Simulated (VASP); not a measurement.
# Ta2SiO3 (I4/mmm) in VASP: single point with PBE

Aim: the single point of Ta2SiO3 with PBE.

Everything below comes from runs of VASP 6.6.1. Logs are shortened: lines on timing, memory, paths and dates and some standing lists are left out, and cuts for length are marked.

## 1. The cell of the first run

The structure is tetragonal, space group I4/mmm (No. 139). The conventional cell has a = 4.234 Å, b = 4.234 Å, c = 9.177 Å, α = 90.00°, β = 90.00°, γ = 90.00°. Within 2.7 Å of Ta (site symmetry 4mm) lie 5 O at 2.02 to 2.13 Å and 1 Si at 2.57 Å. Si (site symmetry 4/mmm) has 2 Ta at 2.57 Å and 12 O at 2.99 to 3.12 Å within 3.4 Å. O (site symmetry -4m2) has 4 Ta at 2.13 Å within 2.8 Å. Within 2.7 Å of O (site symmetry 4/mmm) lie 2 Ta at 2.02 Å.

The cell was generated, and may not be a known phase.

## 2. Single point, PBE

INCAR

```
PREC = Accurate ; ENCUT = 600
EDIFF = 1E-6 ; ISMEAR = 0
SIGMA = 0.15 ; LREAL = F
LASPH = T ; NELM = 120
ALGO = Normal ; ISIF = 2
LWAVE = F ; LCHARG = F
GGA = PE ; NBANDS = 31
GGA_COMPAT = F
```

KPOINTS

```
Automatic mesh
0
Gamma
  4 4 4
```

POSCAR

```
Ta2SiO3
1.0
   -2.1169247648      2.1169247648      4.5887012265
    2.1169247648     -2.1169247648      4.5887012265
    2.1169247648      2.1169247648     -4.5887012265
Ta Si O
2 1 3
Direct
    0.7801300152      0.7801300152      0.0000000000
    0.2198699848      0.2198699848      0.0000000000
    0.5000000000      0.5000000000      0.0000000000
    0.7500000000      0.2500000000      0.5000000000
    0.2500000000      0.7500000000      0.5000000000
    0.0000000000      0.0000000000      0.0000000000
```

Potentials or basis: VASP PAW PBE potentials, release 64 (Ta_pv, Si, O).

Command:

```console
$ cat potpaw_PBE.64/Ta_pv/POTCAR potpaw_PBE.64/Si/POTCAR potpaw_PBE.64/O/POTCAR > POTCAR
$ mpirun -np 1 vasp_std > vasp.out
```

OUTCAR:

```text
PREC = Accurate
   ENCUT = 600
   EDIFF = 1E-6
   ISMEAR = 0
   LREAL = F
   LASPH = T
   NELM = 120
   ISIF = 2
   GGA = PE

 ion  position               nearest neighbor table
   1  0.780  0.780  0.000-   6 2.02   5 2.13   4 2.13   4 2.13   5 2.13   3 2.57   2 3.04   2 3.04
                             2 3.04   2 3.04
   2  0.220  0.220  0.000-   6 2.02   5 2.13   4 2.13   4 2.13   5 2.13   3 2.57   1 3.04   1 3.04
                             1 3.04   1 3.04
   3  0.500  0.500  0.000-   1 2.57   2 2.57
   4  0.750  0.250  0.500-   1 2.13   2 2.13   1 2.13   2 2.13
   5  0.250  0.750  0.500-   1 2.13   2 2.13   1 2.13   2 2.13
   6  0.000  0.000  0.000-   1 2.02   2 2.02

  LATTYP: Found a body centered tetragonal cell.
 ALAT       =     4.2338495296
 C/A-ratio  =     2.1676260313

  Lattice vectors:

 A1 = (  -2.1169247648,   2.1169247648,   4.5887012265)
 A2 = (   2.1169247648,  -2.1169247648,   4.5887012265)
 A3 = (   2.1169247648,   2.1169247648,  -4.5887012265)

Analysis of symmetry for initial positions (statically):
=====================================================================
 Subroutine PRICEL returns:
 Original cell was already a primitive cell.

 Routine SETGRP: Setting up the symmetry group for a
 body centered tetragonal supercell.

 Subroutine GETGRP returns: Found 16 space group operations
 (whereof 16 operations were pure point group operations)
 out of a pool of 16 trial point group operations.

The static configuration has the point symmetry D_4h.

Analysis of symmetry for dynamics (positions and initial velocities):
=====================================================================
 Subroutine PRICEL returns:
 Original cell was already a primitive cell.

 Routine SETGRP: Setting up the symmetry group for a
 body centered tetragonal supercell.

 Subroutine GETGRP returns: Found 16 space group operations
 (whereof 16 operations were pure point group operations)
 out of a pool of 16 trial point group operations.

The dynamic configuration has the point symmetry D_4h.

 Subroutine INISYM returns: Found 16 space group operations
 (whereof 16 operations are pure point group operations),
 and found     1 'primitive' translations

----------------------------------------------------------------------------------------

                                     Primitive cell

  volume of cell :      82.2547

  direct lattice vectors                    reciprocal lattice vectors
    -2.116924765  2.116924765  4.588701226     0.000000000  0.236191672  0.108963294
     2.116924765 -2.116924765  4.588701226     0.236191672  0.000000000  0.108963294
     2.116924765  2.116924765 -4.588701226     0.236191672  0.236191672  0.000000000

  length of vectors
     5.478952442  5.478952442  5.478952442     0.260114408  0.260114408  0.334025466

  position of ions in fractional coordinates (direct lattice)
     0.780130015  0.780130015  0.000000000
     0.219869985  0.219869985  0.000000000
     0.500000000  0.500000000  0.000000000
     0.750000000  0.250000000  0.500000000
     0.250000000  0.750000000  0.500000000
     0.000000000  0.000000000  0.000000000

  ion indices of the primitive-cell ions
   primitive index   ion index
                 1           1
                 2           2
                 3           3
                 4           4
                 5           5
                 6           6

----------------------------------------------------------------------------------------

 KPOINTS: Automatic mesh

Automatic generation of k-mesh.
 Grid dimensions read from file:
 generate k-points for:    4    4    4

 Generating k-lattice:

  Cartesian coordinates                     Fractional coordinates (reciprocal lattice)
     0.000000000  0.059047918  0.027240823     0.250000000  0.000000000  0.000000000
     0.059047918  0.000000000  0.027240823     0.000000000  0.250000000  0.000000000
     0.059047918  0.059047918  0.000000000     0.000000000  0.000000000  0.250000000

  Length of vectors
     0.065028602  0.065028602  0.083506367

  Shift w.r.t. Gamma in fractional coordinates (k-lattice)
     0.000000000  0.000000000  0.000000000

 Subroutine IBZKPT returns following result:
 ===========================================

 Found     13 irreducible k-points:

 Following reciprocal coordinates:
            Coordinates               Weight
  0.000000  0.000000  0.000000      1.000000
  0.250000 -0.000000  0.000000      8.000000
  0.500000 -0.000000  0.000000      4.000000
  0.250000  0.250000  0.000000      8.000000
  0.500000  0.250000  0.000000     16.000000
 -0.250000  0.250000  0.000000      4.000000
  0.500000  0.500000  0.000000      2.000000
  0.250000  0.250000  0.250000      2.000000
 -0.250000  0.250000  0.250000      4.000000
  0.500000  0.500000  0.250000      4.000000
 -0.250000  0.500000  0.250000      8.000000
 -0.250000 -0.250000  0.250000      2.000000
  0.500000  0.500000  0.500000      1.000000
   k-points           NKPTS =     13   k-points in BZ     NKDIM =     13   number of bands    NBANDS=     31
   number of dos      NEDOS =    301   number of ions     NIONS =      6
   total plane-waves  NPLWV = 110592
   dimension x,y,z NGX =    48 NGY =   48 NGZ =   48
   dimension x,y,z NGXF=    96 NGYF=   96 NGZF=   96
   ions per type =               2   1   3
   NGX,Y,Z   is equivalent  to a cutoff of  14.56, 14.56, 14.56 a.u.
   NGXF,Y,Z  is equivalent  to a cutoff of  29.13, 29.13, 29.13 a.u.
 SYSTEM =  unknown system
   PREC   = accura    normal or accurate (medium, high low for compatibility)
   ISTART =      0    job   : 0-new  1-cont  2-samecut
   ICHARG =      2    charge: 1-file 2-atom 10-const
   ISPIN  =      1    spin polarized calculation?
   LNONCOLLINEAR =      F non collinear calculations
   LSORBIT =      F    spin-orbit coupling
   LASPH  =      T    aspherical Exc in radial PAW
   ENCUT  =  600.0 eV  44.10 Ry    6.64 a.u.  10.94 10.94 10.94*2*pi/ulx,y,z
   NELM   =    120;   NELMIN=  2; NELMDL= -5     # of ELM steps
   EDIFF  = 0.1E-05   stopping-criterion for ELM
   LREAL  =      F    real-space projection
   EDIFFG = 0.1E-04   stopping-criterion for IOM
   NSW    =      0    number of steps for IOM
   IBRION =     -1    ionic relax: 0-MD 1-quasi-New 2-CG
   NFREE  =      0    steps in history (QN), initial steepest desc. (CG)
   ISIF   =      2    stress and relaxation
   ISYM   =      2    0-nonsym 1-usesym 2-fastsym
   POTIM  = 0.5000    time-step for ionic-motion
   TEBEG  =    0.0;   TEEND  =   0.0 temperature during run
   PSTRESS=    0.0 pullay stress
   NELECT =      44.0000    total number of electrons
   NUPDOWN=      -1.0000    fix difference up-down
   EMIN   =  10.00;   EMAX   =-10.00  energy-range for DOS
   EFERMI =   0.00;   METHOD = LEGACY
   ISMEAR =     0;   SIGMA  =   0.15  broadening in eV -4-tet -1-fermi 0-gaus
   EFERMI_NEDOS =   21; number of points for ismear=-14 and -15
   IALGO  =     38    algorithm
   IMIX   =      4    mixing-type and parameters
     AMIX     =   0.40;   BMIX     =  1.00
     AMIX_MAG =   1.60;   BMIX_MAG =  1.00
  volume/ion in A,a.u.               =      13.71        92.51
  Fermi-wavevector in a.u.,A,eV,Ry     =   1.328940  2.511333 24.029014  1.766083
  Thomas-Fermi vector in A             =   2.458140
   LORBIT       =      0    0 simple, 1 ext, 2 COOP (PROOUT), +10 PAW based schemes
   GGA     = PE    functional components
   LHFCALC =     F    Hartree Fock is set to
   AEXX    =    0.0000 exact exchange contribution
   IVDW    =     0    specifies the selected vdW correction
   LEPSILON=     F    determine dielectric tensor
   LRPA    =     F    only Hartree local field effects (RPA)
 non-spin polarized calculation
 Gauss-broadening in eV      SIGMA  =   0.15
  energy-cutoff  :      600.00
  volume of cell :       82.25
 maximum number of plane-waves:      2776
 NGX is ok and might be reduce to    48

 number of electron      44.0000003 magnetization

 Free energy of the ion-electron system (eV)
  ---------------------------------------------------
  ext. energy  EPLUGINS =         0.00000000
  ---------------------------------------------------
  free energy    TOTEN  =       -51.54890322 eV

  energy without entropy =      -51.51357083  energy(sigma->0) =      -51.53123703

 E-fermi :   5.8875     XC(G=0): -11.2125

 val. band max:        5.8872419095   @ k =   0.2500   0.2500   0.0000
 cond. band min:       5.9912839048   @ k =   0.0000   0.0000   0.0000
 fundamental gap:      0.1040419953
 Fermi energy:         5.8874984292

 k-point     1 :       0.0000    0.0000    0.0000
  band No.  band energies     occupation
      1     -30.3918      2.00000
      2     -30.3918      2.00000
      3     -29.9830      2.00000
      4     -29.9830      2.00000
      5     -29.9681      2.00000
      6     -29.9576      2.00000
[... 23 lines left out ...]
     30       9.5505      0.00000
     31       9.5764      0.00000

 k-point     2 :       0.2500   -0.0000    0.0000
  band No.  band energies     occupation
      1     -30.3670      2.00000
      2     -30.3329      2.00000
      3     -30.0973      2.00000
      4     -30.0439      2.00000
      5     -29.9649      2.00000
      6     -29.9284      2.00000
[... 23 lines left out ...]
     30       9.7396      0.00000
     31       9.9589      0.00000

 k-point     3 :       0.5000   -0.0000    0.0000
  band No.  band energies     occupation
      1     -30.2658      2.00000
      2     -30.2652      2.00000
      3     -30.1902      2.00000
      4     -30.1887      2.00000
      5     -29.9612      2.00000
      6     -29.9220      2.00000
[... 23 lines left out ...]
     30       9.2813      0.00000
     31      11.0153      0.00000

 k-point     4 :       0.2500    0.2500    0.0000
  band No.  band energies     occupation
      1     -30.4756      2.00000
      2     -30.2870      2.00000
      3     -30.1711      2.00000
      4     -29.9726      2.00000
      5     -29.9482      2.00000
      6     -29.9264      2.00000
[... 23 lines left out ...]
     30      10.6222      0.00000
     31      11.0268      0.00000

 k-point     5 :       0.5000    0.2500    0.0000
  band No.  band energies     occupation
      1     -30.4588      2.00000
      2     -30.4575      2.00000
      3     -30.0256      2.00000
      4     -30.0143      2.00000
      5     -29.9509      2.00000
      6     -29.9190      2.00000
[... 23 lines left out ...]
     30      10.6671      0.00000
     31      11.3699      0.00000

 k-point     6 :      -0.2500    0.2500    0.0000
  band No.  band energies     occupation
      1     -30.4748      2.00000
      2     -30.2882      2.00000
      3     -30.1690      2.00000
      4     -29.9588      2.00000
      5     -29.9489      2.00000
      6     -29.9404      2.00000
[... 23 lines left out ...]
     30      10.3288      0.00000
     31      10.7524      0.00000

 k-point     7 :       0.5000    0.5000    0.0000
  band No.  band energies     occupation
      1     -30.5574      2.00000
      2     -30.5557      2.00000
      3     -29.9810      2.00000
      4     -29.9374      2.00000
      5     -29.9145      2.00000
      6     -29.9131      2.00000
[... 23 lines left out ...]
     30      10.6379      0.00000
     31      11.6446      0.00000

 k-point     8 :       0.2500    0.2500    0.2500
  band No.  band energies     occupation
      1     -30.5565      2.00000
      2     -30.5565      2.00000
      3     -29.9798      2.00000
      4     -29.9386      2.00000
      5     -29.9138      2.00000
      6     -29.9138      2.00000
[... 23 lines left out ...]
     30      11.6609      0.00000
     31      12.4962      0.00000

 k-point     9 :      -0.2500    0.2500    0.2500
  band No.  band energies     occupation
      1     -30.2674      2.00000
      2     -30.2635      2.00000
      3     -30.1902      2.00000
      4     -30.1887      2.00000
      5     -29.9623      2.00000
      6     -29.9208      2.00000
[... 23 lines left out ...]
     30       9.0776      0.00000
     31      10.0689      0.00000

 k-point    10 :       0.5000    0.5000    0.2500
  band No.  band energies     occupation
      1     -30.4765      2.00000
      2     -30.2857      2.00000
      3     -30.1732      2.00000
      4     -29.9821      2.00000
      5     -29.9475      2.00000
      6     -29.9167      2.00000
[... 23 lines left out ...]
     30      10.2198      0.00000
     31      10.6277      0.00000

 k-point    11 :      -0.2500    0.5000    0.2500
  band No.  band energies     occupation
      1     -30.3686      2.00000
      2     -30.3340      2.00000
      3     -30.0928      2.00000
      4     -30.0429      2.00000
      5     -29.9922      2.00000
      6     -29.9053      2.00000
[... 23 lines left out ...]
     30       9.4745      0.00000
     31      10.3045      0.00000

 k-point    12 :      -0.2500   -0.2500    0.2500
  band No.  band energies     occupation
      1     -30.3926      2.00000
      2     -30.3926      2.00000
      3     -29.9976      2.00000
      4     -29.9823      2.00000
      5     -29.9823      2.00000
      6     -29.9294      2.00000
[... 23 lines left out ...]
     30       9.4315      0.00000
     31       9.4885      0.00000

 k-point    13 :       0.5000    0.5000    0.5000
  band No.  band energies     occupation
      1     -30.3933      2.00000
      2     -30.3933      2.00000
      3     -30.0132      2.00000
      4     -29.9815      2.00000
      5     -29.9815      2.00000
      6     -29.9150      2.00000
[... 23 lines left out ...]
     30       9.2994      0.00000
     31       9.2994      0.00000

------------------------ aborting loop because EDIFF is reached ----------------------------------------

  FORCE on cell =-STRESS in cart. coord.  units (eV):
  Direction    XX          YY          ZZ          XY          YZ          ZX
  --------------------------------------------------------------------------------------
  -------------------------------------------------------------------------------------
  Total        0.1099716      0.1099716      0.2145775      0.0000000     -0.0000000      0.0000000
  in kB        2.1420538      2.1420538      4.1795949      0.0000000     -0.0000000      0.0000000
  external PRESSURE =       2.8212342 kB  Pullay stress =       0.0000000 kB

 VOLUME and BASIS-vectors are now :
 -----------------------------------------------------------------------------
  energy-cutoff  :      600.00
  volume of cell :       82.25
      direct lattice vectors                 reciprocal lattice vectors
    -2.116924765  2.116924765  4.588701226     0.000000000  0.236191672  0.108963294
     2.116924765 -2.116924765  4.588701226     0.236191672  0.000000000  0.108963294
     2.116924765  2.116924765 -4.588701226     0.236191672  0.236191672  0.000000000

 POSITION                                       TOTAL-FORCE (eV/Angst)
 -----------------------------------------------------------------------------------
      0.00000      0.00000      7.15957        -0.000000     -0.000000     -0.043593
      0.00000      0.00000      2.01784         0.000000      0.000000      0.043593
      0.00000      0.00000      4.58870        -0.000000     -0.000000      0.000000
      0.00000      2.11692      2.29435        -0.000000     -0.000000      0.000000
      2.11692      0.00000      2.29435        -0.000000     -0.000000     -0.000000
      0.00000      0.00000      0.00000        -0.000000     -0.000000      0.000000
 -----------------------------------------------------------------------------------
    total drift:                                0.000000     -0.000000      0.000000

  FREE ENERGIE OF THE ION-ELECTRON SYSTEM (eV)
  ---------------------------------------------------
  free  energy   TOTEN  =       -51.5489032170 eV

  energy  without entropy=      -51.5135708348  energy(sigma->0) =      -51.53123703
```

Run time: 70 s. Hardware: 1 thread of Intel Xeon 8481C, shared host; peak memory 0.34 GiB.

Results:

| Property | Result |
| --- | --- |
| Free energy | -51.5489 eV |
| Pressure | 0.3 GPa |
| Largest force | 0.044 eV/Å |
| Band gap on the k mesh | zero (bands 22 and 23 overlap by 2.16 eV) |

Forces in eV/Å, atoms in the order of the input:
```
Ta   0.000  0.000 -0.044
Ta   0.000  0.000  0.044
Si   0.000  0.000  0.000
O    0.000  0.000  0.000
O    0.000  0.000  0.000
O    0.000  0.000  0.000
```

Stress tensor (GPa, compression positive):
```
0.21 0.00 0.00
0.00 0.21 0.00
0.00 0.00 0.42
```

Caveat: the k points lie up to 0.41 Å⁻¹ apart, too coarse for converged energies and pressures of a metal; spin-orbit coupling is left out, which moves the levels of the heavy elements.

The gap in the log of VASP goes by the Fermi energy; the results here count the filled bands.